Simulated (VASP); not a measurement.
# W8C8N (a cell with a defect) in VASP: a series of runs

W8C8N (a cell with a defect) is run at these levels: PBE+D3(BJ); tasks: single point.

Program: VASP 6.6.1. These are calculated values, not measurements. Logs are shortened: lines on timing, memory, paths and dates and some standing lists are left out, and cuts for length are marked.

### 1 The cell of the first run

The cell holds a defect, 17 atoms: a = 5.720 Å, b = 4.953 Å, c = 5.611 Å, α = 90.00°, β = 90.00°, γ = 90.00°.

### 2 Single point, PBE+D3(BJ)

File INCAR:

```
PREC = Accurate
ENCUT = 520
EDIFF = 1E-6
ISMEAR = -1
SIGMA = 0.15
LREAL = F
LASPH = T
NELM = 120
ALGO = Normal
ISIF = 2
LWAVE = F
LCHARG = T
GGA = PE
IVDW = 12
LELF = T
LVHAR = T
NBANDS = 88
GGA_COMPAT = F
```

File KPOINTS:

```
regular mesh
0
Gamma
  2 2 2
```

File POSCAR:

```
W8C8N
1.0
   -2.8598000000     -4.9533190000      0.0000000000
    4.2897000000     -2.4766590000      0.0000000000
    0.0000000000      0.0000000000      5.6110000000
W C N
8 8 1
Direct
    0.7422386183      0.5065515072     -0.0100873285
    0.7365909921      0.4583310999      0.4992158261
    0.4970329779      0.0050621046      0.0083229371
    0.4931548610      0.0052274685      0.5167349849
    0.2545917726      0.5132017510      0.0066654785
    0.2378336792      0.4960852171      0.5090892889
    0.0013628794      0.0087413018      0.0129032258
    0.0330658244      0.0115536389      0.5122081625
    0.5021650815      0.6706277129      0.2521475673
    0.4758918906      0.6510608268      0.7547852433
    0.2481379431      0.1797153390      0.2692389948
    0.2771946344      0.2017906183      0.7785065051
    0.0133414013      0.6697796441      0.2504544644
   -0.0001148775      0.6596665205      0.7653181251
    0.7476510563      0.1827243142      0.2351987168
    0.7486141532      0.1607307633      0.7673142042
    0.7587581379      0.8251151649      0.4813580467
```

Potentials or basis: VASP PAW PBE potentials, release 64 (W_sv, C, N).

Started as:

```sh
> cat potpaw_PBE.64/W_sv/POTCAR potpaw_PBE.64/C/POTCAR potpaw_PBE.64/N/POTCAR > POTCAR
> mpirun -np 1 vasp_std > vasp.out
```

OUTCAR:

```text
PREC = Accurate
   ENCUT = 520
   EDIFF = 1E-6
   ISMEAR = -1
   LREAL = F
   LASPH = T
   NELM = 120
   ISIF = 2
   GGA = PE
   IVDW = 12
 IVDW          = 12

 ion  position               nearest neighbor table
   1  0.742  0.507  0.990-  14 2.08  15 2.11  16 2.12  10 2.14   9 2.17  13 2.28   2 2.76   5 2.79
                             3 2.84   3 2.85   2 2.87   7 2.88   7 2.90   5 2.93
   2  0.737  0.458  0.499-  17 1.82  15 2.02  16 2.11   9 2.20  10 2.28  14 2.34  13 2.36   4 2.64
                             1 2.76   8 2.79   6 2.86   1 2.87   6 2.87   4 3.05   8 3.22
   3  0.497  0.005  0.008-  12 2.05  15 2.11  16 2.12   9 2.15  11 2.22  10 2.26   4 2.76   5 2.80
                             7 2.84   1 2.84   4 2.85   1 2.85   5 2.87   7 2.88
   4  0.493  0.005  0.517-  17 1.77  12 2.15  11 2.15  16 2.17  10 2.21   9 2.23  15 2.32   8 2.63
                             2 2.64   3 2.76   6 2.84   3 2.85   6 2.91   2 3.05   8 3.09
   5  0.255  0.513  0.007-  12 2.01  10 2.02  13 2.09  14 2.12   9 2.12  11 2.21   1 2.79   6 2.79
                             3 2.80   6 2.82   7 2.85   3 2.87   7 2.89   1 2.93
   6  0.238  0.496  0.509-  11 2.07  10 2.08  12 2.11  13 2.12  14 2.14   9 2.26   8 2.67   5 2.79
                             8 2.81   5 2.82   4 2.84   2 2.86   2 2.87   4 2.91
   7  0.001  0.009  0.013-  15 2.10  16 2.13  13 2.14  11 2.19  14 2.22  12 2.27   8 2.81   8 2.82
                             3 2.84   5 2.85   1 2.88   3 2.88   5 2.89   1 2.90
   8  0.033  0.012  0.512-  17 1.83  11 2.02  13 2.24  12 2.25  14 2.26  16 2.29  15 2.41   4 2.63
                             6 2.67   2 2.79   7 2.81   6 2.81   7 2.82   4 3.09   2 3.22
   9  0.502  0.671  0.252-   5 2.12   3 2.15   1 2.17   2 2.20   4 2.23   6 2.26
  10  0.476  0.651  0.755-   5 2.02   6 2.08   1 2.14   4 2.21   3 2.26   2 2.28
  11  0.248  0.180  0.269-   8 2.02   6 2.07   4 2.15   7 2.19   5 2.21   3 2.22
  12  0.277  0.202  0.779-   5 2.01   3 2.05   6 2.11   4 2.15   8 2.25   7 2.27
  13  0.013  0.670  0.250-   5 2.09   6 2.12   7 2.14   8 2.24   1 2.28   2 2.36
  14  1.000  0.660  0.765-   1 2.08   5 2.12   6 2.14   7 2.22   8 2.26   2 2.34
  15  0.748  0.183  0.235-   2 2.02   7 2.10   3 2.11   1 2.11   4 2.32   8 2.41
  16  0.749  0.161  0.767-   2 2.11   3 2.12   1 2.12   7 2.13   4 2.17   8 2.29
  17  0.759  0.825  0.481-   4 1.77   2 1.82   8 1.83

  LATTYP: Found a simple orthorhombic cell.
 ALAT       =     4.9533186746
 B/A-ratio  =     1.1327758960
 C/A-ratio  =     1.1547006084

  Lattice vectors:

 A1 = (   4.2897000000,  -2.4766590000,   0.0000000000)
 A2 = (   0.0000000000,   0.0000000000,   5.6110000000)
 A3 = (  -2.8598000000,  -4.9533190000,   0.0000000000)

Analysis of symmetry for initial positions (statically):
=====================================================================
 Subroutine PRICEL returns:
 Original cell was already a primitive cell.

 Routine SETGRP: Setting up the symmetry group for a
 simple orthorhombic supercell.

 Subroutine GETGRP returns: Found  1 space group operations
 (whereof  1 operations were pure point group operations)
 out of a pool of  8 trial point group operations.

The static configuration has the point symmetry C_1 .

Analysis of symmetry for dynamics (positions and initial velocities):
=====================================================================
 Subroutine PRICEL returns:
 Original cell was already a primitive cell.

 Routine SETGRP: Setting up the symmetry group for a
 simple orthorhombic supercell.

 Subroutine GETGRP returns: Found  1 space group operations
 (whereof  1 operations were pure point group operations)
 out of a pool of  8 trial point group operations.

The dynamic configuration has the point symmetry C_1 .

 Subroutine INISYM returns: Found  1 space group operations
 (whereof  1 operations are pure point group operations),
 and found     1 'primitive' translations

----------------------------------------------------------------------------------------

                                     Primitive cell

  volume of cell :     158.9653

  direct lattice vectors                    reciprocal lattice vectors
    -2.859800000 -4.953319000  0.000000000    -0.087418687 -0.151413636  0.000000000
     4.289700000 -2.476659000  0.000000000     0.174837410 -0.100942424  0.000000000
     0.000000000  0.000000000  5.611000000     0.000000000  0.000000000  0.178221351

  length of vectors
     5.719600087  4.953318675  5.611000000     0.174837399  0.201884850  0.178221351

  position of ions in fractional coordinates (direct lattice)
     0.742238618  0.506551507  0.989912672
     0.736590992  0.458331100  0.499215826
     0.497032978  0.005062105  0.008322937
     0.493154861  0.005227469  0.516734985
     0.254591773  0.513201751  0.006665478
     0.237833679  0.496085217  0.509089289
[... 45 lines left out ...]
     0.000000000  0.000000000  0.089110675     0.000000000  0.000000000  0.500000000

  Length of vectors
     0.087418699  0.100942425  0.089110675

  Shift w.r.t. Gamma in fractional coordinates (k-lattice)
     0.000000000  0.000000000  0.000000000

 Subroutine IBZKPT returns following result:
 ===========================================

 Found      8 irreducible k-points:

 Following reciprocal coordinates:
            Coordinates               Weight
  0.000000  0.000000  0.000000      1.000000
  0.500000 -0.000000  0.000000      1.000000
 -0.000000  0.500000  0.000000      1.000000
  0.500000  0.500000  0.000000      1.000000
  0.000000  0.000000  0.500000      1.000000
  0.500000 -0.000000  0.500000      1.000000
 -0.000000  0.500000  0.500000      1.000000
  0.500000  0.500000  0.500000      1.000000
   k-points           NKPTS =      8   k-points in BZ     NKDIM =      8   number of bands    NBANDS=     88
   number of dos      NEDOS =    301   number of ions     NIONS =     17
   total plane-waves  NPLWV =  80640
   dimension x,y,z NGX =    48 NGY =   40 NGZ =   42
   dimension x,y,z NGXF=    96 NGYF=   80 NGZF=   84
   ions per type =               8   8   1
   NGX,Y,Z   is equivalent  to a cutoff of  13.95, 13.43, 12.44 a.u.
   NGXF,Y,Z  is equivalent  to a cutoff of  27.90, 26.85, 24.89 a.u.
 SYSTEM =  unknown system
   PREC   = accura    normal or accurate (medium, high low for compatibility)
   ISTART =      0    job   : 0-new  1-cont  2-samecut
   ICHARG =      2    charge: 1-file 2-atom 10-const
   ISPIN  =      1    spin polarized calculation?
   LNONCOLLINEAR =      F non collinear calculations
   LSORBIT =      F    spin-orbit coupling
   LASPH  =      T    aspherical Exc in radial PAW
   ENCUT  =  520.0 eV  38.22 Ry    6.18 a.u.  10.63  9.21 10.43*2*pi/ulx,y,z
   NELM   =    120;   NELMIN=  2; NELMDL= -5     # of ELM steps
   EDIFF  = 0.1E-05   stopping-criterion for ELM
   LREAL  =      F    real-space projection
   EDIFFG = 0.1E-04   stopping-criterion for IOM
   NSW    =      0    number of steps for IOM
   IBRION =     -1    ionic relax: 0-MD 1-quasi-New 2-CG
   NFREE  =      0    steps in history (QN), initial steepest desc. (CG)
   ISIF   =      2    stress and relaxation
   ISYM   =      2    0-nonsym 1-usesym 2-fastsym
   POTIM  = 0.5000    time-step for ionic-motion
   TEBEG  =    0.0;   TEEND  =   0.0 temperature during run
   PSTRESS=    0.0 pullay stress
   NELECT =     149.0000    total number of electrons
   NUPDOWN=      -1.0000    fix difference up-down
   EMIN   =  10.00;   EMAX   =-10.00  energy-range for DOS
   EFERMI =   0.00;   METHOD = LEGACY
   ISMEAR =    -1;   SIGMA  =   0.15  broadening in eV -4-tet -1-fermi 0-gaus
   EFERMI_NEDOS =   21; number of points for ismear=-14 and -15
   IALGO  =     38    algorithm
   IMIX   =      4    mixing-type and parameters
     AMIX     =   0.40;   BMIX     =  1.00
     AMIX_MAG =   1.60;   BMIX_MAG =  1.00
  volume/ion in A,a.u.               =       9.35        63.10
  Fermi-wavevector in a.u.,A,eV,Ry     =   1.602149  3.027622 34.924534  2.566881
  Thomas-Fermi vector in A             =   2.699015
   LORBIT       =      0    0 simple, 1 ext, 2 COOP (PROOUT), +10 PAW based schemes
   GGA     = PE    functional components
   LHFCALC =     F    Hartree Fock is set to
   AEXX    =    0.0000 exact exchange contribution
   IVDW    =    12    specifies the selected vdW correction
   LEPSILON=     F    determine dielectric tensor
   LRPA    =     F    only Hartree local field effects (RPA)
 non-spin polarized calculation
  energy-cutoff  :      520.00
  volume of cell :      158.97
 maximum number of plane-waves:      4320
 NGX is ok and might be reduce to    48

 number of electron     148.9999997 magnetization

 Free energy of the ion-electron system (eV)
  ---------------------------------------------------
  ext. energy  EPLUGINS =         0.00000000
  ---------------------------------------------------
  free energy    TOTEN  =      -177.83750389 eV

  energy without entropy =     -177.53886493  energy(sigma->0) =     -177.68818441

 E-fermi :  12.5860     XC(G=0): -14.2165

 val. band max:       12.5731540958   @ k =   0.5000  -0.0000   0.0000
 cond. band min:      12.6384516828   @ k =   0.0000   0.0000   0.5000
 fundamental gap:      0.0652975870
 Fermi energy:        12.5859865523

 k-point     1 :       0.0000    0.0000    0.0000
  band No.  band energies     occupation
      1     -61.8677      2.00000
      2     -61.7667      2.00000
      3     -61.7118      2.00000
      4     -61.6488      2.00000
      5     -61.5816      2.00000
      6     -61.5382      2.00000
[... 701 lines left out ...]
     85      16.2463      0.00000
     86      16.3856      0.00000
 [bands above 86 left out]

------------------------ aborting loop because EDIFF is reached ----------------------------------------

 Edisp (eV)   -8.19762

 E8    (eV) :    -3.7145

  FORCE on cell =-STRESS in cart. coord.  units (eV):
  Direction    XX          YY          ZZ          XY          YZ          ZX
  --------------------------------------------------------------------------------------
  -------------------------------------------------------------------------------------
  Total      55.72676    53.42222    38.64337    -2.75300     1.40306     0.58390
  in kB     561.65833   538.43128   389.47838   -27.74689    14.14111     5.88500
  external pressure =      496.52 kB  Pullay stress =        0.00 kB

 VOLUME and BASIS-vectors are now :
 -----------------------------------------------------------------------------
  energy-cutoff  :      520.00
  volume of cell :      158.97
      direct lattice vectors                 reciprocal lattice vectors
    -2.859800000 -4.953319000  0.000000000    -0.087418687 -0.151413636  0.000000000
     4.289700000 -2.476659000  0.000000000     0.174837410 -0.100942424  0.000000000
     0.000000000  0.000000000  5.611000000     0.000000000  0.000000000  0.178221351

 POSITION                                       TOTAL-FORCE (eV/Angst)
 -----------------------------------------------------------------------------------
      0.05030     -4.93110      5.55440         0.251859     -1.106957      2.164593
     -0.14040     -4.78370      2.80110        -0.193576     -1.576477      0.904903
     -1.39970     -2.47450      0.04670        -1.212677     -0.734210      0.523498
     -1.38790     -2.45570      2.89940         2.892307      1.900152     -1.149238
      1.47340     -2.53210      0.03740        -0.373013      1.822057      1.727241
      1.44790     -2.40670      2.85650         1.627596     -2.177983     -0.562434
[... 9 lines left out ...]
     -1.45140     -4.10620      4.30540        -0.222076     -0.583996     -0.007511
      1.36960     -5.80190      2.70090        -1.937285     -1.099543      0.312089
 -----------------------------------------------------------------------------------
    total drift:                                0.000116     -0.000193      0.000007

  FREE ENERGIE OF THE ION-ELECTRON SYSTEM (eV)
  ---------------------------------------------------
  free  energy   TOTEN  =      -186.0351215613 eV

  energy  without entropy=     -185.7364826006  energy(sigma->0) =     -185.88580208
```

Run time: 2.9 min. Hardware: 1 thread of Intel Xeon (Emerald Rapids), shared host; peak memory 0.32 GiB.

What came out:

| Quantity | Value |
| --- | --- |
| Free energy | -186.0351 eV |
| Pressure | 49.7 GPa |
| Largest force | 4.187 eV/Å |
| Band gap on the k mesh | zero (an odd number of electrons rules out a gap without spin polarisation) |
| Dispersion energy per atom | -0.482 eV |

Forces in eV/Å, atoms in the order of the input:
```
W    0.252 -1.107  2.165
W   -0.194 -1.576  0.905
W   -1.213 -0.734  0.523
W    2.892  1.900 -1.149
W   -0.373  1.822  1.727
W    1.628 -2.178 -0.562
W   -0.488  0.100 -1.356
W    1.230  0.985  1.274
C   -0.136  1.401 -0.485
C    0.348 -2.489  0.483
C   -0.890 -0.775 -2.042
C   -0.949  3.779 -1.533
C    0.392  0.749 -0.401
C    0.335 -0.495 -0.126
C   -0.674  0.301  0.273
C   -0.222 -0.584 -0.008
N   -1.937 -1.100  0.312
```

Stress tensor (GPa, compression positive):
```
56.17 -2.77  0.59
-2.77 53.84  1.41
 0.59  1.41 38.95
```

Caveat: the k points lie up to 0.63 Å⁻¹ apart, too coarse for converged energies and pressures of a metal; spin-orbit coupling is left out, which moves the levels of the heavy elements; an odd number of electrons without spin polarisation forces a metal; a magnetic or distorted state may lie lower.

### 3 Single point, PBE+D3(BJ)

File INCAR:

```
SYSTEM = W8C8N
PREC = Accurate ; ENCUT = 520
EDIFF = 1E-6 ; ISMEAR = -1
SIGMA = 0.15 ; LREAL = .False.
LASPH = .True. ; NELM = 120
ALGO = Normal ; ISIF = 2
LWAVE = .False. ; LCHARG = .False.
GGA = PE ; IVDW = 12
NBANDS = 88 ; GGA_COMPAT = .False.
```

File KPOINTS:

```
Automatic mesh
0
Gamma
  2 2 2
  0 0 0
```

File POSCAR:

```
W8C8N
1.0
   -2.8598000000     -4.9533190000      0.0000000000
    4.2897000000     -2.4766590000      0.0000000000
    0.0000000000      0.0000000000      5.6110000000
W C N
8 8 1
Direct
    0.7503701478      0.4887541200      0.0040099804
    0.7590825295      0.4704814365      0.5209588309
    0.4825423567     -0.0033861035     -0.0030654072
    0.4729210440      0.0368929300      0.5083051150
    0.2674898501      0.5072306859      0.0014257708
    0.2547630354      0.4963450424      0.5117091428
   -0.0005527323     -0.0085042553      0.0093387988
    0.0105057075      0.0177504773      0.5020139013
    0.5021181453      0.6445573051      0.2656923899
    0.5118527523      0.6766898620      0.7786312600
    0.2604589225      0.1816818021      0.2395473178
    0.2240158336      0.1894399331      0.7661557655
    0.0087329347      0.6760086828      0.2464088398
    0.0061292708      0.6572320882      0.7658706113
    0.7315973669      0.1690845863      0.2435038318
    0.7674276958      0.1571414608      0.7528604527
    0.7430740829      0.8354064999      0.4981464980
```

Potentials or basis: VASP PAW PBE potentials, release 64 (W_sv, C, N).

Started as:

```sh
> cat potpaw_PBE.64/W_sv/POTCAR potpaw_PBE.64/C/POTCAR potpaw_PBE.64/N/POTCAR > POTCAR
> mpirun -np 1 vasp_std > vasp.out
```

Run time: 2.8 min. Hardware: 1 thread of Intel Xeon (Emerald Rapids), shared host; peak memory 0.32 GiB.

Results (log left out):

```
Free energy                : -185.3648 eV
Pressure                   : 50.3 GPa
Largest force              : 4.269 eV/Å
Band gap on the k mesh     : zero (an odd number of electrons rules out a gap without spin polarisation)
Dispersion energy per atom : -0.482 eV
```

Forces in eV/Å, atoms in the order of the input:
```
W    1.814 -2.304  1.564
W   -0.004  0.739 -2.964
W   -0.991 -3.750  1.783
W   -2.943  1.459  0.228
W    1.033  3.299  1.663
W    3.710 -1.647 -1.126
W    1.721  0.466 -0.669
W   -1.557 -3.059 -0.788
C    1.200 -0.572 -0.849
C   -0.858  1.897 -2.479
C    0.778  1.854  1.311
C   -2.237 -1.431 -0.538
C   -2.252  0.748  0.395
C    0.034 -0.793  0.134
C   -0.708 -0.955 -0.192
C    1.209  1.823  2.519
N    0.051  2.227  0.006
```

Stress tensor (GPa, compression positive):
```
59.62 -4.61 -1.76
-4.61 52.97  1.95
-1.76  1.95 38.21
```

Levels at points of the mesh, in eV from the Fermi level:
```
           k point  band 72  band 73  band 74  band 75  band 76  band 77
(0.00, 0.00, 0.00)    -0.99    -0.65    -0.07     0.20     0.37     0.52
(0.50, 0.00, 0.00)    -1.11    -1.06    -0.35    -0.05     0.25     0.36
(0.00, 0.50, 0.00)    -0.96    -0.39    -0.13     0.48     1.03     1.71
(0.50, 0.50, 0.00)    -1.92    -0.89    -0.62     0.07     1.28     1.51
(0.00, 0.00, 0.50)    -1.01    -0.51    -0.01     0.26     0.41     0.63
(0.50, 0.00, 0.50)    -1.54    -1.34    -1.32    -0.34     0.00     0.28
(0.00, 0.50, 0.50)    -1.61    -1.21    -0.97    -0.59     0.27     0.74
(0.50, 0.50, 0.50)    -1.91    -1.89    -1.78    -0.34     0.59     0.97
```

Caveat: the k points lie up to 0.63 Å⁻¹ apart, too coarse for converged energies and pressures of a metal; spin-orbit coupling is left out, which moves the levels of the heavy elements; an odd number of electrons without spin polarisation forces a metal; a magnetic or distorted state may lie lower.

The gap in the log of VASP goes by the Fermi energy; the results here count the filled bands.